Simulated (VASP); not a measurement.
# Fe (P6_3/mmc) in VASP: a series of runs

The runs below take Fe through relaxation of shape and atoms at fixed volume, relaxation of cell and atoms, with PBE.

Program: VASP 6.6.1. These are calculated values, not measurements. Logs are shortened: lines on timing, memory, paths and dates and some standing lists are left out, and cuts for length are marked.

### 1 The cell of the first run

The structure is hexagonal, space group P6_3/mmc (No. 194). The conventional cell has a = 2.393 Å, b = 2.393 Å, c = 3.783 Å, α = 90.00°, β = 90.00°, γ = 120.00°. Fe (site symmetry -6m2) has 12 Fe at 2.34 to 2.39 Å within 3.1 Å.

This isn't the form of Fe at room conditions, which is bcc.

### 2 Relaxation of shape and atoms at fixed volume, PBE, collinear spin, ferromagnetic start

INCAR reads:

```
PREC     = Accurate       # precision mode
ENCUT    = 600            # plane-wave cutoff, eV
EDIFF    = 1E-6           # SCF threshold, eV
ISMEAR   = -1             # smearing method
SIGMA    = 0.05           # smearing width, eV
LREAL    = F              # projectors in reciprocal space
LASPH    = T              # aspherical terms in the spheres
NELM     = 150            # most SCF steps
ALGO     = Normal         # electronic algorithm
ISIF     = 4              # what is computed and relaxed
LWAVE    = F              # write WAVECAR
LCHARG   = F              # write CHGCAR
ISPIN    = 2              # spin polarisation
MAGMOM   = 2.5 2.5        # initial moments
LORBIT   = 11             # projections on sites
LMAXMIX  = 4              # l up to which the mixer works
GGA      = PE             # functional
IBRION   = 2              # ionic algorithm
NSW      = 50             # ionic steps
EDIFFG   = -0.005         # ionic threshold
```

KPOINTS reads:

```
regular mesh
0
Gamma
  17 17 9
```

POSCAR reads:

```
Fe
1.0
    2.3934683804      0.0000000000      0.0000000000
   -1.1967341902      2.0728044206      0.0000000000
    0.0000000000      0.0000000000      3.7828605954
Fe
2
Direct
    0.3333333333      0.6666666667      0.2500000000
    0.6666666667      0.3333333333      0.7500000000
```

Potentials or basis: VASP PAW PBE potentials, release 64 (Fe).

Launch:

```sh
$ cat potpaw_PBE.64/Fe/POTCAR > POTCAR
$ mpirun -np 1 vasp_std > vasp.out
```

OUTCAR:

```text
PREC = Accurate
   ENCUT = 600
   EDIFF = 1E-6
   ISMEAR = -1
   LREAL = F
   LASPH = T
   NELM = 150
   ISIF = 4
   ISPIN = 2
   LORBIT = 11
   GGA = PE
   IBRION = 2
   NSW = 50
   EDIFFG = -0.005

 ion  position               nearest neighbor table
   1  0.333  0.667  0.250-   2 2.34   2 2.34   2 2.34   2 2.34   2 2.34   2 2.34
   2  0.667  0.333  0.750-   1 2.34   1 2.34   1 2.34   1 2.34   1 2.34   1 2.34

  LATTYP: Found a hexagonal cell.
 ALAT       =     2.3934683804
 C/A-ratio  =     1.5804932400

  Lattice vectors:

 A1 = (   2.3934683804,   0.0000000000,   0.0000000000)
 A2 = (  -1.1967341902,   2.0728044206,   0.0000000000)
 A3 = (   0.0000000000,   0.0000000000,   3.7828605954)

Analysis of symmetry for initial positions (statically):
=====================================================================
 Subroutine PRICEL returns:
 Original cell was already a primitive cell.

 Routine SETGRP: Setting up the symmetry group for a
 hexagonal supercell.

 Subroutine GETGRP returns: Found 24 space group operations
 (whereof 12 operations were pure point group operations)
 out of a pool of 24 trial point group operations.

The static configuration has the point symmetry D_3d.
 The point group associated with its full space group is D_6h.

Analysis of symmetry for dynamics (positions and initial velocities):
=====================================================================
 Subroutine PRICEL returns:
 Original cell was already a primitive cell.

 Routine SETGRP: Setting up the symmetry group for a
 hexagonal supercell.

 Subroutine GETGRP returns: Found 24 space group operations
 (whereof 12 operations were pure point group operations)
 out of a pool of 24 trial point group operations.

The dynamic configuration has the point symmetry D_3d.
 The point group associated with its full space group is D_6h.

Analysis of structural, dynamic, and magnetic symmetry:
=====================================================================
 Subroutine PRICEL returns:
 Original cell was already a primitive cell.

 Routine SETGRP: Setting up the symmetry group for a
 hexagonal supercell.

 Subroutine GETGRP returns: Found 24 space group operations
 (whereof 12 operations were pure point group operations)
 out of a pool of 24 trial point group operations.

The overall configuration has the point symmetry D_3d.
 The point group associated with its full space group is D_6h.

 Subroutine INISYM returns: Found 24 space group operations
 (whereof 12 operations are pure point group operations),
 and found     1 'primitive' translations

----------------------------------------------------------------------------------------

                                     Primitive cell

  volume of cell :      18.7675

  direct lattice vectors                    reciprocal lattice vectors
     2.393468380  0.000000000  0.000000000     0.417803723  0.241219092  0.000000000
    -1.196734190  2.072804421  0.000000000     0.000000000  0.482438184  0.000000000
     0.000000000  0.000000000  3.782860595     0.000000000  0.000000000  0.264350212

  length of vectors
     2.393468380  2.393468380  3.782860595     0.482438184  0.482438184  0.264350212

  position of ions in fractional coordinates (direct lattice)
     0.333333333  0.666666667  0.250000000
     0.666666667  0.333333333  0.750000000

  ion indices of the primitive-cell ions
   primitive index   ion index
                 1           1
                 2           2

----------------------------------------------------------------------------------------

 KPOINTS: regular mesh

Automatic generation of k-mesh.
 Grid dimensions read from file:
 generate k-points for:   17   17    9

 Generating k-lattice:

  Cartesian coordinates                     Fractional coordinates (reciprocal lattice)
     0.024576690  0.014189358  0.000000000     0.058823529  0.000000000  0.000000000
     0.000000000  0.028378717  0.000000000     0.000000000  0.058823529  0.000000000
     0.000000000  0.000000000  0.029372246     0.000000000  0.000000000  0.111111111

  Length of vectors
     0.028378717  0.028378717  0.029372246

  Shift w.r.t. Gamma in fractional coordinates (k-lattice)
     0.000000000  0.000000000  0.000000000

 Subroutine IBZKPT returns following result:
 ===========================================

 Found    165 irreducible k-points:

 Following reciprocal coordinates:
            Coordinates               Weight
  0.000000  0.000000  0.000000      1.000000
  0.058824  0.000000  0.000000      6.000000
  0.117647 -0.000000  0.000000      6.000000
  0.176471  0.000000  0.000000      6.000000
  0.235294 -0.000000  0.000000      6.000000
  0.294118 -0.000000  0.000000      6.000000
[... 16 lines left out ...]
  0.411765  0.117647  0.000000     12.000000
  0.176471  0.176471  0.000000      6.000000
 [... further k-points ...]
   k-points           NKPTS =    165   k-points in BZ     NKDIM =    165   number of bands    NBANDS=     15
   number of dos      NEDOS =    301   number of ions     NIONS =      2
   total plane-waves  NPLWV =  12000
   dimension x,y,z NGX =    20 NGY =   20 NGZ =   30
   dimension x,y,z NGXF=    40 NGYF=   40 NGZF=   60
   ions per type =               2
   NGX,Y,Z   is equivalent  to a cutoff of  13.89, 13.89, 13.18 a.u.
   NGXF,Y,Z  is equivalent  to a cutoff of  27.78, 27.78, 26.37 a.u.
 SYSTEM =  unknown system
   PREC   = accura    normal or accurate (medium, high low for compatibility)
   ISTART =      0    job   : 0-new  1-cont  2-samecut
   ICHARG =      2    charge: 1-file 2-atom 10-const
   ISPIN  =      2    spin polarized calculation?
   LNONCOLLINEAR =      F non collinear calculations
   LSORBIT =      F    spin-orbit coupling
   LASPH  =      T    aspherical Exc in radial PAW
   ENCUT  =  600.0 eV  44.10 Ry    6.64 a.u.   4.78  4.78  7.56*2*pi/ulx,y,z
   NELM   =    150;   NELMIN=  2; NELMDL= -5     # of ELM steps
   EDIFF  = 0.1E-05   stopping-criterion for ELM
   LREAL  =      F    real-space projection
   EDIFFG = -.5E-02   stopping-criterion for IOM
   NSW    =     50    number of steps for IOM
   IBRION =      2    ionic relax: 0-MD 1-quasi-New 2-CG
   NFREE  =      1    steps in history (QN), initial steepest desc. (CG)
   ISIF   =      4    stress and relaxation
   ISYM   =      2    0-nonsym 1-usesym 2-fastsym
   POTIM  = 0.5000    time-step for ionic-motion
   TEBEG  =    0.0;   TEEND  =   0.0 temperature during run
   PSTRESS=    0.0 pullay stress
   NELECT =      16.0000    total number of electrons
   NUPDOWN=      -1.0000    fix difference up-down
   EMIN   =  10.00;   EMAX   =-10.00  energy-range for DOS
   EFERMI =   0.00;   METHOD = LEGACY
   ISMEAR =    -1;   SIGMA  =   0.05  broadening in eV -4-tet -1-fermi 0-gaus
   EFERMI_NEDOS =   21; number of points for ismear=-14 and -15
   IALGO  =     38    algorithm
   IMIX   =      4    mixing-type and parameters
     AMIX     =   0.40;   BMIX     =  1.00
     AMIX_MAG =   1.60;   BMIX_MAG =  1.00
  volume/ion in A,a.u.               =       9.38        63.32
  Fermi-wavevector in a.u.,A,eV,Ry     =   1.552313  2.933447 32.785639  2.409677
  Thomas-Fermi vector in A             =   2.656707
   LORBIT       =     11    0 simple, 1 ext, 2 COOP (PROOUT), +10 PAW based schemes
   GGA     = PE    functional components
   LHFCALC =     F    Hartree Fock is set to
   AEXX    =    0.0000 exact exchange contribution
   IVDW    =     0    specifies the selected vdW correction
   LEPSILON=     F    determine dielectric tensor
   LRPA    =     F    only Hartree local field effects (RPA)
 conjugate gradient relaxation of ions
 spin polarized calculation
  energy-cutoff  :      600.00
  volume of cell :       18.77
 maximum number of plane-waves:       644
 NGX is ok and might be reduce to    20

--------------------------------------- Ionic step        1  -------------------------------------------

 number of electron      15.9999999 magnetization      -0.0055056

 number of electron      15.9999999 magnetization       0.0005358

 Free energy of the ion-electron system (eV)
  ---------------------------------------------------
  ext. energy  EPLUGINS =         0.00000000
  ---------------------------------------------------
  free energy    TOTEN  =       -16.18712875 eV

  energy without entropy =      -16.16742088  energy(sigma->0) =      -16.17727482

------------------------ aborting loop because EDIFF is reached ----------------------------------------

  FORCE on cell =-STRESS in cart. coord.  units (eV):
  Direction    XX          YY          ZZ          XY          YZ          ZX
  --------------------------------------------------------------------------------------
  -------------------------------------------------------------------------------------
  Total        3.2652077      3.2652077      3.3647049      0.0000000      0.0000000      0.0000000
  in kB      278.7501033    278.7501034    287.2441596      0.0000000      0.0000000      0.0000000
  external PRESSURE =     281.5814554 kB  Pullay stress =       0.0000000 kB
[... 61 lines left out ...]
--------------------------------------- Ionic step        3  -------------------------------------------

 number of electron      15.9999999 magnetization      -0.0000202

 number of electron      15.9999999 magnetization       0.0000152

 Free energy of the ion-electron system (eV)
  ---------------------------------------------------
  ext. energy  EPLUGINS =         0.00000000
  ---------------------------------------------------
  free energy    TOTEN  =       -16.18717816 eV

  energy without entropy =      -16.16740534  energy(sigma->0) =      -16.17729175

 E-fermi :   7.8882     XC(G=0): -14.2810

 val. band max:        7.8829763241   @ k =   0.2941   0.1176   0.2222
 cond. band min:       7.8939117950   @ k =   0.2941  -0.0000   0.1111
 fundamental gap:      0.0109354709
 Fermi energy:         7.8882210348

 spin component 1

 k-point     1 :       0.0000    0.0000    0.0000
  band No.  band energies     occupation
      1      -1.5121      1.00000
      2       2.4353      1.00000
      3       6.0174      1.00000
      4       6.0174      1.00000
      5       6.1598      1.00000
      6       6.5451      1.00000
      7       6.5451      1.00000
      8       6.9416      1.00000
      9       6.9416      1.00000
     10       8.4520      0.00001
     11       8.6852      0.00000
     12       8.6852      0.00000
     13      17.5160      0.00000
     14      30.4647      0.00000
     15      34.4062      0.00000
[... 399 lines left out ...]
      1       1.6637      1.00000
      2       3.8232      1.00000
      3       4.1588      1.00000
      4       4.3490      1.00000
      5       5.7582      1.00000
      6       6.1914      1.00000
      7       6.6444      1.00000
      8       7.3474      0.99998
      9       8.0120      0.07760
     10       8.6108      0.00000
     11       8.9226      0.00000
     12      15.7919      0.00000
     13      17.8777      0.00000
     14      22.1834      0.00000
     15      23.1075      0.00000

 [... further k-points ...]

 spin component 2

 k-point     1 :       0.0000    0.0000    0.0000
  band No.  band energies     occupation
      1      -1.5121      1.00000
      2       2.4353      1.00000
      3       6.0174      1.00000
      4       6.0174      1.00000
      5       6.1598      1.00000
      6       6.5451      1.00000
      7       6.5451      1.00000
      8       6.9416      1.00000
      9       6.9416      1.00000
     10       8.4520      0.00001
     11       8.6851      0.00000
     12       8.6851      0.00000
     13      17.5160      0.00000
     14      30.4647      0.00000
     15      34.4062      0.00000
[... 443 lines left out ...]
  FREE ENERGIE OF THE ION-ELECTRON SYSTEM (eV)
  ---------------------------------------------------
  free  energy   TOTEN  =       -16.1871781557 eV

  energy  without entropy=      -16.1674053426  energy(sigma->0) =      -16.17729175

 reached required accuracy - stopping structural energy minimisation

 total charge

# of ion       s       p       d       tot
------------------------------------------
    1        0.580   0.727   6.432   7.739
    2        0.580   0.727   6.432   7.739
--------------------------------------------------
tot          1.160   1.454  12.864  15.478

 magnetization (x)

# of ion       s       p       d       tot
------------------------------------------
    1       -0.000  -0.000  -0.000  -0.000
    2       -0.000  -0.000  -0.000  -0.000
--------------------------------------------------
tot         -0.000  -0.000  -0.000  -0.000
```

Run time: 2 min. Hardware: 1 thread of Intel Xeon 6975P-C, shared host; peak memory 0.21 GiB.

Results:

```
Free energy                                           : -16.1872 eV
Energy gained by relaxing                             : 0.0 meV/atom
Ionic steps                                           : 3
Pressure after relaxing                               : 28.2 GPa
Band gap on the k mesh                                : zero (filled and empty bands overlap)
Net moment                                            : 0.00 μB per cell
Valence electrons inside the program's atomic spheres : Fe 7.74
```

Final structure:
```
Fe
1.0
     2.39225    0.00000    0.00000
    -1.19612    2.07175    0.00000
     0.00000    0.00000    3.78672
Fe
2
Direct
  0.33333 0.66667 0.25000
  0.66667 0.33333 0.75000
```

Caveat: the moments typed at the start vanished in this run.

(Part 1 of 2 ends here.)

The gap in the log of VASP goes by the Fermi energy; the results here count the filled bands.